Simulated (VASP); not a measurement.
# Bi2Se3 (R-3m) in VASP: further runs

The runs below take Bi2Se3 through single point, with PBE.

All numbers are computed with VASP 6.6.1; they aren't measurements. Logs are shortened: lines on timing, memory, paths and dates and some standing lists are left out, and cuts for length are marked.

## (1) The cell of the first run

Symmetry: R-3m, No. 166, trigonal system. Conventional cell: a = 4.292 Å, b = 4.292 Å, c = 32.867 Å, α = 90.00°, β = 90.00°, γ = 120.00°. Bi (site symmetry 3m) has 6 Se at 2.97 to 3.21 Å within 3.9 Å. Se (site symmetry -3m) has 6 Bi at 3.21 Å and 12 Se at 4.29 to 4.45 Å within 4.5 Å. Se (site symmetry 3m) has 3 Bi at 2.97 Å within 3.9 Å.

## (2) Single point, PBE (strain +0.025 along x and y, +0.050 along z)

Contents of INCAR:

```
SYSTEM = Bi2Se3
PREC = Accurate ; ENCUT = 520
EDIFF = 1E-6 ; ISMEAR = 0
SIGMA = 0.05 ; LREAL = .FALSE.
LASPH = .TRUE. ; NELM = 100
ALGO = Normal ; ISIF = 2
LWAVE = .FALSE. ; LCHARG = .FALSE.
GGA = PE ; NBANDS = 32
```

Contents of KPOINTS:

```
Automatic mesh
0
G
  6 6 6
  0 0 0
```

Contents of POSCAR:

```
Bi2Se3
1.0
    2.1459979013      1.2389924660     10.9557311256
   -2.1459979013      1.2389924660     10.9557311256
    0.0000000000     -2.4779849320     10.9557311256
Bi Se
2 3
Direct
    0.3955941725      0.3955941725      0.3955941725
    0.6044058275      0.6044058275      0.6044058275
    0.0000000000      0.0000000000      0.0000000000
    0.2210304535      0.2210304535      0.2210304535
    0.7789695465      0.7789695465      0.7789695465
```

Potentials or basis: VASP PAW PBE potentials, release 64 (Bi_d, Se).

Run with:

```sh
$ cat potpaw_PBE.64/Bi_d/POTCAR potpaw_PBE.64/Se/POTCAR > POTCAR
$ mpirun -np 1 vasp_std > vasp.out
```

OUTCAR:

```text
SYSTEM = Bi2Se3
   PREC = Accurate
   ENCUT = 520
   EDIFF = 1E-6
   ISMEAR = 0
   LREAL = .FALSE.
   LASPH = .TRUE.
   NELM = 100
   ISIF = 2
   GGA = PE

 ion  position               nearest neighbor table
   1  0.396  0.396  0.396-   5 2.97   5 2.97   5 2.97   3 3.21   3 3.21   3 3.21
   2  0.604  0.604  0.604-   4 2.97   4 2.97   4 2.97   3 3.21   3 3.21   3 3.21
   3  0.000  0.000  0.000-   2 3.21   2 3.21   1 3.21   1 3.21   2 3.21   1 3.21
   4  0.221  0.221  0.221-   2 2.97   2 2.97   2 2.97
   5  0.779  0.779  0.779-   1 2.97   1 2.97   1 2.97

  LATTYP: Found a trigonal (rhomboedric) cell.
 ALAT       =    11.2324731836
 COS(alpha) =     0.9269974886

  Lattice vectors:

 A1 = (   2.1459979013,   1.2389924660,  10.9557311256)
 A2 = (  -2.1459979013,   1.2389924660,  10.9557311256)
 A3 = (   0.0000000000,  -2.4779849320,  10.9557311256)

Analysis of symmetry for initial positions (statically):
=====================================================================
 Subroutine PRICEL returns:
 Original cell was already a primitive cell.

 Routine SETGRP: Setting up the symmetry group for a
 trigonal (rhombohedral) supercell.

 Subroutine GETGRP returns: Found 12 space group operations
 (whereof 12 operations were pure point group operations)
 out of a pool of 12 trial point group operations.

The static configuration has the point symmetry D_3d.

Analysis of symmetry for dynamics (positions and initial velocities):
=====================================================================
 Subroutine PRICEL returns:
 Original cell was already a primitive cell.

 Routine SETGRP: Setting up the symmetry group for a
 trigonal (rhombohedral) supercell.

 Subroutine GETGRP returns: Found 12 space group operations
 (whereof 12 operations were pure point group operations)
 out of a pool of 12 trial point group operations.

The dynamic configuration has the point symmetry D_3d.

 Subroutine INISYM returns: Found 12 space group operations
 (whereof 12 operations are pure point group operations),
 and found     1 'primitive' translations

----------------------------------------------------------------------------------------

                                     Primitive cell

  volume of cell :     174.7795

  direct lattice vectors                    reciprocal lattice vectors
     2.145997901  1.238992466 10.955731126     0.232991840  0.134517902  0.030425476
    -2.145997901  1.238992466 10.955731126    -0.232991840  0.134517902  0.030425476
     0.000000000 -2.477984932 10.955731126     0.000000000 -0.269035803  0.030425476

  length of vectors
    11.232473184 11.232473184 11.232473184     0.270750758  0.270750758  0.270750758

  position of ions in fractional coordinates (direct lattice)
     0.395594172  0.395594172  0.395594172
     0.604405828  0.604405828  0.604405828
     0.000000000  0.000000000  0.000000000
     0.221030453  0.221030453  0.221030453
     0.778969547  0.778969547  0.778969547

  ion indices of the primitive-cell ions
   primitive index   ion index
                 1           1
                 2           2
                 3           3
                 4           4
                 5           5

----------------------------------------------------------------------------------------

 KPOINTS: Automatic mesh

Automatic generation of k-mesh.
 Grid dimensions read from file:
 generate k-points for:    6    6    6

 Generating k-lattice:

  Cartesian coordinates                     Fractional coordinates (reciprocal lattice)
     0.038831973  0.022419650  0.005070913     0.166666667 -0.000000000  0.000000000
    -0.038831973  0.022419650  0.005070913    -0.000000000  0.166666667  0.000000000
     0.000000000 -0.044839301  0.005070913     0.000000000  0.000000000  0.166666667

  Length of vectors
     0.045125126  0.045125126  0.045125126

  Shift w.r.t. Gamma in fractional coordinates (k-lattice)
     0.000000000  0.000000000  0.000000000

 Subroutine IBZKPT returns following result:
 ===========================================

 Found     32 irreducible k-points:

 Following reciprocal coordinates:
            Coordinates               Weight
  0.000000  0.000000  0.000000      1.000000
  0.166667  0.000000  0.000000      6.000000
  0.333333  0.000000  0.000000      6.000000
  0.500000  0.000000  0.000000      3.000000
  0.166667  0.166667  0.000000      6.000000
  0.333333  0.166667  0.000000     12.000000
[... 16 lines left out ...]
  0.500000  0.500000  0.166667      6.000000
 -0.333333  0.500000  0.166667     12.000000
 [... further k-points ...]
   k-points           NKPTS =     32   k-points in BZ     NKDIM =     32   number of bands    NBANDS=     32
   number of dos      NEDOS =    301   number of ions     NIONS =      5
   total plane-waves  NPLWV = 592704
   dimension x,y,z NGX =    84 NGY =   84 NGZ =   84
   dimension x,y,z NGXF=   168 NGYF=  168 NGZF=  168
   ions per type =               2   3
   NGX,Y,Z   is equivalent  to a cutoff of  12.43, 12.43, 12.43 a.u.
   NGXF,Y,Z  is equivalent  to a cutoff of  24.86, 24.86, 24.86 a.u.
 SYSTEM =  Bi2Se3
   PREC   = accura    normal or accurate (medium, high low for compatibility)
   ISTART =      0    job   : 0-new  1-cont  2-samecut
   ICHARG =      2    charge: 1-file 2-atom 10-const
   ISPIN  =      1    spin polarized calculation?
   LNONCOLLINEAR =      F non collinear calculations
   LSORBIT =      F    spin-orbit coupling
   LASPH  =      T    aspherical Exc in radial PAW
   ENCUT  =  520.0 eV  38.22 Ry    6.18 a.u.  20.88 20.88 20.88*2*pi/ulx,y,z
   NELM   =    100;   NELMIN=  2; NELMDL= -5     # of ELM steps
   EDIFF  = 0.1E-05   stopping-criterion for ELM
   LREAL  =      F    real-space projection
   EDIFFG = 0.1E-04   stopping-criterion for IOM
   NSW    =      0    number of steps for IOM
   IBRION =     -1    ionic relax: 0-MD 1-quasi-New 2-CG
   NFREE  =      0    steps in history (QN), initial steepest desc. (CG)
   ISIF   =      2    stress and relaxation
   ISYM   =      2    0-nonsym 1-usesym 2-fastsym
   POTIM  = 0.5000    time-step for ionic-motion
   TEBEG  =    0.0;   TEEND  =   0.0 temperature during run
   PSTRESS=    0.0 pullay stress
   NELECT =      48.0000    total number of electrons
   NUPDOWN=      -1.0000    fix difference up-down
   EMIN   =  10.00;   EMAX   =-10.00  energy-range for DOS
   EFERMI =   0.00;   METHOD = LEGACY
   ISMEAR =     0;   SIGMA  =   0.05  broadening in eV -4-tet -1-fermi 0-gaus
   EFERMI_NEDOS =   21; number of points for ismear=-14 and -15
   IALGO  =     38    algorithm
   IMIX   =      4    mixing-type and parameters
     AMIX     =   0.40;   BMIX     =  1.00
     AMIX_MAG =   1.60;   BMIX_MAG =  1.00
  volume/ion in A,a.u.               =      34.96       235.89
  Fermi-wavevector in a.u.,A,eV,Ry     =   1.064123  2.010900 15.406655  1.132357
  Thomas-Fermi vector in A             =   2.199631
   LORBIT       =      0    0 simple, 1 ext, 2 COOP (PROOUT), +10 PAW based schemes
   GGA     = PE    functional components
   LHFCALC =     F    Hartree Fock is set to
   AEXX    =    0.0000 exact exchange contribution
   IVDW    =     0    specifies the selected vdW correction
   LEPSILON=     F    determine dielectric tensor
   LRPA    =     F    only Hartree local field effects (RPA)
 non-spin polarized calculation
 Gauss-broadening in eV      SIGMA  =   0.05
  energy-cutoff  :      520.00
  volume of cell :      174.78
 maximum number of plane-waves:      4736
   NGX = 41   NGY = 41   NGZ = 41

 number of electron      48.0000004 magnetization

 Free energy of the ion-electron system (eV)
  ---------------------------------------------------
  ext. energy  EPLUGINS =         0.00000000
  ---------------------------------------------------
  free energy    TOTEN  =       -20.00742464 eV

  energy without entropy =      -20.00742464  energy(sigma->0) =      -20.00742464

 E-fermi :   2.7053     XC(G=0):  -8.4578

 val. band max:        2.4210937575   @ k =   0.5000   0.5000   0.3333
 cond. band min:       3.1892953292   @ k =   0.0000   0.0000   0.0000
 fundamental gap:      0.7682015717
 Fermi energy:         2.7052541231

 k-point     1 :       0.0000    0.0000    0.0000
  band No.  band energies     occupation
      1     -20.2251      2.00000
      2     -20.2251      2.00000
      3     -20.2250      2.00000
      4     -20.2250      2.00000
      5     -20.2208      2.00000
      6     -20.2194      2.00000
[... 24 lines left out ...]
     31       8.7372      0.00000
     32       8.9613      0.00000

 k-point     2 :       0.1667    0.0000    0.0000
  band No.  band energies     occupation
      1     -20.2262      2.00000
      2     -20.2258      2.00000
      3     -20.2210      2.00000
      4     -20.2209      2.00000
      5     -20.2183      2.00000
      6     -20.2169      2.00000
[... 24 lines left out ...]
     31       8.4399      0.00000
     32       9.2113      0.00000

 k-point     3 :       0.3333    0.0000    0.0000
  band No.  band energies     occupation
      1     -20.2293      2.00000
      2     -20.2284      2.00000
      3     -20.2180      2.00000
      4     -20.2160      2.00000
      5     -20.2137      2.00000
      6     -20.2130      2.00000
[... 24 lines left out ...]
     31       7.5256      0.00000
     32       9.3987      0.00000

 k-point     4 :       0.5000    0.0000    0.0000
  band No.  band energies     occupation
      1     -20.2312      2.00000
      2     -20.2299      2.00000
      3     -20.2206      2.00000
      4     -20.2180      2.00000
      5     -20.2125      2.00000
      6     -20.2106      2.00000
[... 654 lines left out ...]
     31       7.9421      0.00000
     32       9.6523      0.00000

 k-point    23 :       0.5000    0.5000    0.1667
  band No.  band energies     occupation
      1     -20.2293      2.00000
      2     -20.2284      2.00000
      3     -20.2180      2.00000
      4     -20.2160      2.00000
      5     -20.2137      2.00000
      6     -20.2130      2.00000
[... 24 lines left out ...]
     31       7.5753      0.00000
     32       9.1377      0.00000

 k-point    24 :      -0.3333    0.5000    0.1667
  band No.  band energies     occupation
      1     -20.2264      2.00000
      2     -20.2255      2.00000
      3     -20.2191      2.00000
      4     -20.2172      2.00000
      5     -20.2140      2.00000
      6     -20.2131      2.00000
[... 24 lines left out ...]
     31       7.9831      0.00000
     32       9.3515      0.00000

 [... further k-points ...]

------------------------ aborting loop because EDIFF is reached ----------------------------------------

  FORCE on cell =-STRESS in cart. coord.  units (eV):
  Direction    XX          YY          ZZ          XY          YZ          ZX
  --------------------------------------------------------------------------------------
  -------------------------------------------------------------------------------------
  Total       -4.1977826     -4.1977826     -4.9165673     -0.0000000      0.0000000      0.0000000
  in kB      -38.4804329    -38.4804329    -45.0694225     -0.0000000      0.0000000      0.0000000
  external PRESSURE =     -40.6767627 kB  Pullay stress =       0.0000000 kB

 VOLUME and BASIS-vectors are now :
 -----------------------------------------------------------------------------
  energy-cutoff  :      520.00
  volume of cell :      174.78
      direct lattice vectors                 reciprocal lattice vectors
     2.145997901  1.238992466 10.955731126     0.232991840  0.134517902  0.030425476
    -2.145997901  1.238992466 10.955731126    -0.232991840  0.134517902  0.030425476
     0.000000000 -2.477984932 10.955731126     0.000000000 -0.269035803  0.030425476

 POSITION                                       TOTAL-FORCE (eV/Angst)
 -----------------------------------------------------------------------------------
      0.00000      0.00000     13.00207         0.000000      0.000000      0.219565
      0.00000      0.00000     19.86512         0.000000      0.000000     -0.219565
      0.00000      0.00000      0.00000         0.000000      0.000000      0.000000
      0.00000      0.00000      7.26465         0.000000     -0.000000      0.758096
      0.00000      0.00000     25.60254         0.000000      0.000000     -0.758096
 -----------------------------------------------------------------------------------
    total drift:                               -0.000000     -0.000000      0.000000

  FREE ENERGIE OF THE ION-ELECTRON SYSTEM (eV)
  ---------------------------------------------------
  free  energy   TOTEN  =       -20.0074246430 eV

  energy  without entropy=      -20.0074246430  energy(sigma->0) =      -20.00742464
```

Run time: 11 min. Hardware: 1 thread of Intel Xeon 6975P-C (Granite Rapids), shared host; peak memory 1.1 GiB.

Results:

* Free energy: -20.0074 eV
* Pressure: -4.1 GPa
* Largest force: 0.758 eV/Å
* Band gap on the k mesh: 0.77 eV (least direct gap 0.79 eV)

Forces on the atoms (eV/Å):
```
Bi   0.000  0.000  0.220
Bi   0.000  0.000 -0.220
Se   0.000  0.000  0.000
Se   0.000  0.000  0.758
Se   0.000  0.000 -0.758
```

Stress tensor (GPa, compression positive):
```
-3.85  0.00  0.00
 0.00 -3.85  0.00
 0.00  0.00 -4.51
```

Caveat: the cell differs from its parent crystal (strain +0.025 along x and y, +0.050 along z); the cell stands under tension; spin-orbit coupling is left out, which moves the levels of the heavy elements. A k mesh can miss the band edges.

[end of part 1 of 3]
